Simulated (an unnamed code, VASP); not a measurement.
**Two plane-wave programs on HfSiO4**

INCAR

```
SYSTEM = HfSiO4
PREC     = Accurate       ! precision mode
ENCUT    = 520            ! plane-wave cutoff, eV
EDIFF    = 1E-6           ! SCF threshold, eV
ISMEAR   = 0              ! smearing method
SIGMA    = 0.02           ! smearing width, eV
LREAL    = .False.        ! projectors in reciprocal space
LASPH    = .True.         ! aspherical terms in the spheres
NELM     = 80             ! most SCF steps
ALGO     = Normal         ! electronic algorithm
ISIF     = 2              ! what is computed and relaxed
LWAVE    = .False.        ! write WAVECAR
LCHARG   = .True.         ! write CHGCAR
GGA      = PS             ! functional
LELF     = .True.         ! ELF
LVHAR    = .True.       
NBANDS   = 50             ! bands
```

The input KPOINTS:

```
regular mesh
0
Gamma
  6 6 6
  0 0 0
```

File POSCAR:

```
HfSiO4
1.0
   -3.2910116960      3.2910116960      2.9830669668
    3.2910116960     -3.2910116960      2.9830669668
    3.2910116960      3.2910116960     -2.9830669668
Hf Si O
2 2 8
Direct
    0.0000000000      0.0000000000      0.0000000000
    0.7500000000      0.2500000000      0.5000000000
    0.2500000000      0.7500000000      0.5000000000
    0.5000000000      0.5000000000      0.0000000000
    0.1333334023      0.3181250513      0.8152083510
    0.0681250513      0.7529167003      0.6847916490
    0.0681250513      0.3833334023      0.3152083510
    0.5029167003      0.3181250513      0.1847916490
    0.6818749487      0.4970832997      0.8152083510
    0.6166665977      0.9318749487      0.6847916490
    0.2470832997      0.9318749487      0.3152083510
    0.6818749487      0.8666665977      0.1847916490
```

Input for the unnamed code:

```yaml
crystal:
  lattice:
    - [-3.291011696, 3.291011696, 2.9830669668]
    - [3.291011696, -3.291011696, 2.9830669668]
    - [3.291011696, 3.291011696, -2.9830669668]
  atoms:
    - { symbol: Hf, position: [0.0, 0.0, 0.0] }
    - { symbol: Hf, position: [0.75, 0.25, 0.5] }
    - { symbol: Si, position: [0.25, 0.75, 0.5] }
    - { symbol: Si, position: [0.5, 0.5, 0.0] }
    - { symbol: O, position: [0.1333334023, 0.3181250513, 0.815208351] }
    - { symbol: O, position: [0.0681250513, 0.7529167003, 0.684791649] }
    - { symbol: O, position: [0.0681250513, 0.3833334023, 0.315208351] }
    - { symbol: O, position: [0.5029167003, 0.3181250513, 0.184791649] }
    - { symbol: O, position: [0.6818749487, 0.4970832997, 0.815208351] }
    - { symbol: O, position: [0.6166665977, 0.9318749487, 0.684791649] }
    - { symbol: O, position: [0.2470832997, 0.9318749487, 0.315208351] }
    - { symbol: O, position: [0.6818749487, 0.8666665977, 0.184791649] }
basis:
  ecutwfc: 420
  xc_grid: 2
kpoints:
  mp_grid: { grid: [6, 6, 6] }
  band_path: { path: [VBM, CBM], npoints: 2 }
hamiltonian:
  xc: pbesol
scf:
  occupations: { method: gaussian, width: 0.02 }
output:
  forces: true
  stress: true
  eigenvalues: true
```

Alike in both runs: task single point; functional PBEsol; k mesh 6 × 6 × 6; occupations gaussian, width 0.02 eV; no spin polarisation.

|  | VASP | unnamed code |
| --- | --- | --- |
| version | VASP 6.6.1 | unnamed code |
| potentials or method | VASP PAW PBE potentials, release 64 (Hf_pv, Si, O) | scalar-relativistic, plane waves, PAW |
| plane-wave cutoff (eV) | 520 | 420 |
| valence electrons in the cell | 76 | 108 |

|  | VASP | unnamed code | unnamed code less VASP |
| --- | --- | --- | --- |
| gap on the k mesh at the Fermi level (eV) | 5.34 | 5.39 | +0.047 |
| least direct gap on the mesh (eV) | 5.69 | 5.74 | +0.042 |
| pressure (GPa) | -1.3 | 0.0 | +1.33 |
| traceless stress, the component that is largest in VASP (GPa) | 0.33 | 0.00 | -0.336 |
| rms of the force components (eV/Å) | 0.108 | 0.000 | -0.1081 |

VASP's potentials were made for PBE, not for PBEsol. Atom by atom the forces differ by 0.108 eV/Å (rms over components). VASP's potentials hold 76 valence electrons a cell and the unnamed code's 108, so a difference there can come from the potentials and not from the codes.

Neither program's run includes spin-orbit coupling.

Time and hardware:

|  | unnamed code | VASP |
| --- | --- | --- |
| wall time | 13 s | not given |
| run on | 8 threads | 1 core |
| processor | Arm Neoverse V2 | Intel Xeon Platinum 8259CL (Skylake/Cascade Lake) |
| launch command | `dft run input.yaml --threads 8 --pin off --max-ram 16384MiB --backend cpu --events-out ev --progress --plain --runs-dir out` | `mpirun -np 1 vasp_std > vasp.out` |

Each time is that of a single run on a shared host, so it is rough. A run may also have computed things that aren't shown. The unnamed code was a development build.
